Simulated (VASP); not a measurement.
SnO2, 12 atoms in the cell. It takes space group R3m (No. 160, trigonal). Conventional cell: a = 6.416 Å, b = 6.416 Å, c = 12.244 Å, α = 90.00°, β = 90.00°, γ = 120.00°. Within 2.8 Å of Sn (site symmetry 3m) lie 6 O at 2.09 Å. Sn (site symmetry m) has 6 O at 2.03 to 2.09 Å within 2.7 Å. O (site symmetry 3m) has 3 Sn at 2.03 Å and 3 O at 2.58 Å within 2.7 Å. O (site symmetry m) has 3 Sn at 2.09 Å and 6 O at 2.67 to 2.84 Å within 2.9 Å. Within 2.9 Å of O (site symmetry 3m) lie 3 Sn at 2.09 Å and 6 O at 2.67 to 2.84 Å. Within 3.3 Å of O (site symmetry m) lie 4 Sn at 2.09 to 3.12 Å and 12 O at 2.58 to 3.21 Å.  This cell differs from its parent crystal: atom 5 (O) moved -0.133 Å along Cartesian [0 0 1].

```yaml
Program: VASP 6.6.1
Task: single point
Functional: LDA
Potentials_or_basis: VASP PAW LDA potentials, release 64 (Sn_d, O)
Cutoff: 520 eV
k_mesh: 6 × 6 × 6
Occupations: gaussian, width 0.05 eV
Spin: no spin polarisation
Dipole_correction: no
Further_INCAR_settings: ALGO = Normal; EDIFF = 1e-06; NBANDS = 64
```

Potentials or basis: VASP PAW LDA potentials, release 64 (Sn_d, O).

The run is started by

```sh
$ cat potpaw_LDA.64/Sn_d/POTCAR potpaw_LDA.64/O/POTCAR > POTCAR
$ mpirun -np 1 vasp_std > vasp.out
```

Hardware: 1 thread of Intel(R) Xeon(R) Platinum 8259CL CPU @ 2.50GHz (Skylake/Cascade Lake) (shared host).

**Question.** How long does it take, and how much memory?

**Answer.** Wall time 6.5 min on 1 thread of Intel(R) Xeon(R) Platinum 8259CL CPU @ 2.50GHz (Skylake/Cascade Lake), with other jobs on the host, peak memory 0.34 GiB. Counts: scf iterations 13, k points 32.
